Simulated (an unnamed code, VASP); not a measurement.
# One calculation of Ir, two programs

INCAR

```
PREC     = Accurate       # precision mode
ENCUT    = 560            # plane-wave cutoff, eV
EDIFF    = 1E-6           # SCF threshold, eV
ISMEAR   = 0              # smearing method
SIGMA    = 0.15           # smearing width, eV
LREAL    = F              # projectors in reciprocal space
LASPH    = T              # aspherical terms in the spheres
NELM     = 120            # most SCF steps
ALGO     = Normal         # electronic algorithm
ISIF     = 2              # what is computed and relaxed
LWAVE    = F              # write WAVECAR
LCHARG   = F              # write CHGCAR
GGA      = PS             # functional
NBANDS   = 14             # bands
GGA_COMPAT= F
```

Contents of KPOINTS:

```
regular mesh
0
Gamma
  22 22 22
```

Contents of POSCAR:

```
Ir
1.0
    0.0000000000      1.8909045000      1.9484955000
    1.8909045000      0.0000000000      1.9484955000
    1.8909045000      1.8909045000      0.0000000000
Ir
1
Direct
    0.0000000000      0.0000000000      0.0000000000
```

Input for the unnamed code:

```yaml
crystal:
  lattice:
    - [0.0, 1.8909045, 1.9484955]
    - [1.8909045, 0.0, 1.9484955]
    - [1.8909045, 1.8909045, 0.0]
  atoms:
    - { symbol: Ir, position: [0.0, 0.0, 0.0] }
basis:
  ecutwfc: 420
kpoints:
  mp_grid: { grid: [22, 22, 22] }
hamiltonian:
  xc: pbesol
scf:
  occupations: { method: gaussian, width: 0.15 }
output:
  forces: true
  stress: true
  eigenvalues: true
```

Change from the starting cell: strain -0.015 along x and y, +0.015 along z, atoms carried along.

Alike in both runs: task single point; functional PBEsol; k mesh 22 × 22 × 22; occupations gaussian, width 0.15 eV; no spin polarisation.

```csv
,VASP,unnamed code
version,VASP 6.6.1,unnamed code
potentials or method,"VASP PAW PBE potentials, release 64 (Ir_sv_GW)","scalar-relativistic, plane waves, PAW"
plane-wave cutoff (eV),560,420
valence electrons in the cell,17,17
```

The unnamed code gave:

* gap on the k mesh at the Fermi level (eV): none
* pressure (GPa): 3.6
* traceless stress, the component that is largest in VASP (GPa): -7.99

Question: Which values does VASP return?

Answer: gap on the k mesh at the Fermi level (eV): none; pressure (GPa): 1.7; traceless stress, the component that is largest in VASP (GPa): -7.97.

VASP's potentials were made for PBE, not for PBEsol. A gap of «none» marks a metal or a gap that the smearing closes. With one functional, cell and mesh, what is left measures potentials, basis and numerics.

Neither program's run includes spin-orbit coupling.

How long it took:

- unnamed code: 8.4 s of wall time on 1 thread of an Intel Xeon Platinum 8259CL (Skylake/Cascade Lake), started by `dft run input.yaml --threads 1 --pin off --max-ram 2560MiB --backend cpu --events-out ev --progress --plain --runs-dir out`.

Each run was timed once on a shared host, so it is rough. A time includes anything else that the run computed. The unnamed code was a development build.
